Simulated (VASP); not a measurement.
Wanted: the native input for a VASP 6.6.1 run.

```
Task                   : single point
Functional             : r2SCAN
Potentials or basis    : VASP PAW PBE potentials, release 64 (Cr_pv)
Cutoff                 : 520 eV
k mesh                 : 15 × 15 × 15
Occupations            : gaussian, width 0.2 eV
Spin                   : no spin polarisation
Dipole correction      : no
Further INCAR settings : ALGO = Normal; EDIFF = 1e-07; NBANDS = 12
```

Crystal: Cr.

```
Cr
1.0
    -1.41496    1.41496    1.41496
     1.41496   -1.41496    1.41496
     1.41496    1.41496   -1.41496
Cr
1
Cartesian
  0.0000 0.0000 0.0000
```

The input as run:

POSCAR

```
Cr
1.0
   -1.4149597590      1.4149597590      1.4149597590
    1.4149597590     -1.4149597590      1.4149597590
    1.4149597590      1.4149597590     -1.4149597590
Cr
1
Direct
    0.0000000000      0.0000000000      0.0000000000
```

INCAR.step1

```
PREC = Accurate
ENCUT = 520
ISMEAR = 0
SIGMA = 0.2
LREAL = False
LASPH = True
NELM = 100
NBANDS = 12
GGA = PE
ALGO = Normal
EDIFF = 1E-4
LWAVE = True
LCHARG = False
```

INCAR.step2

```
PREC = Accurate
ENCUT = 520
EDIFF = 1E-7
ISMEAR = 0
SIGMA = 0.2
LREAL = False
LASPH = True
NELM = 100
ALGO = Normal
ISIF = 2
LWAVE = False
LCHARG = True
METAGGA = R2SCAN
LMIXTAU = True
LELF = True
LVHAR = True
NBANDS = 12
ISTART = 1
```

KPOINTS

```
Automatic mesh
0
Gamma
  15 15 15
```

Potentials or basis: VASP PAW PBE potentials, release 64 (Cr_pv).

The run is started by

```console
$ cat potpaw_PBE.64/Cr_pv/POTCAR > POTCAR
$ cp INCAR.step1 INCAR
$ mpirun -np 1 vasp_std > vasp.out
$ cp INCAR.step2 INCAR
$ mpirun -np 1 vasp_std > vasp.out
```

It gave:

The pressure is 0.6 GPa. The band gap on the k mesh is zero (band 6 reaches 13.62 eV, above the bottom of band 7 at 10.21 eV).

Caveat: the PAW data sets were made with another functional, which shifts forces and pressure a little; the run has no spin polarisation.

It took 41 s on 1 thread of Intel Xeon 6975P-C, with other jobs on the host, peak memory 0.13 GiB.
